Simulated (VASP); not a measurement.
# HfTe5Mo: single point with PBE

The system is HfTe5Mo.

```xyz
7
Lattice="4.5980 0.0000 0.0000 0.0000 4.5980 0.0000 0.0000 0.0000 8.3652" Properties=species:S:1:pos:R:3 pbc="T T T"
Hf    2.2990    2.2990    0.0000
Te    0.0000    0.0000    0.0000
Te    0.0000    2.2990    2.5309
Te    2.2990    0.0000    2.5309
Te    0.0000    2.2990    5.8344
Te    2.2990    0.0000    5.8344
Mo    0.0000    0.0000    4.1826
```

The cell was generated, and may not be a known phase.

```json
{"Program": "VASP 6.6.1", "Task": "single point", "Functional": "PBE", "Potentials or basis": "VASP PAW PBE potentials, release 64 (Hf_pv, Te, Mo_sv)", "Cutoff": "500 eV", "k mesh": "4 × 4 × 2", "Occupations": "gaussian, width 0.2 eV", "Spin": "no spin polarisation", "Dipole correction": "no", "Further INCAR settings": "ALGO = Normal; EDIFF = 1e-06; NBANDS = 36"}
```

The pressure is 0.1 GPa and the largest force is 0.033 eV/Å. The band gap on the k mesh is zero (bands 27 and 28 overlap by 0.73 eV).

Forces on the atoms (eV/Å):
```
Hf   0.000  0.000  0.000
Te   0.000  0.000  0.000
Te   0.000  0.000 -0.033
Te   0.000  0.000 -0.033
Te   0.000  0.000  0.033
Te   0.000  0.000  0.033
Mo   0.000  0.000  0.000
```

Stress tensor (GPa, compression positive):
```
0.00 0.00 0.00
0.00 0.00 0.00
0.00 0.00 0.46
```

Levels at points of the mesh, in eV from the Fermi level:
| k point | band 24 | band 25 | band 26 | band 27 | band 28 | band 29 | band 30 | band 31 |
| --- | --- | --- | --- | --- | --- | --- | --- | --- |
| (0.00, 0.00, 0.00) | -0.98 | -0.55 | 0.12 | 0.17 | 0.18 | 0.38 | 0.48 | 0.65 |
| (0.50, 0.00, 0.00) | -1.90 | -1.89 | -1.85 | -0.49 | 0.49 | 0.85 | 1.18 | 1.58 |
| (0.50, 0.50, 0.00) | -1.02 | -0.67 | -0.36 | 0.34 | 0.80 | 1.19 | 1.19 | 1.35 |
| (0.00, 0.00, 0.50) | -0.58 | -0.53 | -0.16 | -0.16 | -0.01 | -0.01 | 0.14 | 0.54 |
| (0.50, 0.00, 0.50) | -2.23 | -1.03 | -1.02 | -0.85 | -0.39 | -0.21 | 1.04 | 1.73 |
| (0.50, 0.50, 0.50) | -0.41 | -0.38 | -0.35 | -0.05 | 0.88 | 1.35 | 1.45 | 1.69 |

Wall time 120 s on 1 thread of AMD EPYC 7R43 64-Core Processor (Zen 3), with other jobs on the host, peak memory 0.27 GiB.

Caveat: the k points lie up to 0.38 Å⁻¹ apart, too coarse for converged energies and pressures of a metal; spin-orbit coupling is left out, which moves the levels of the heavy elements.
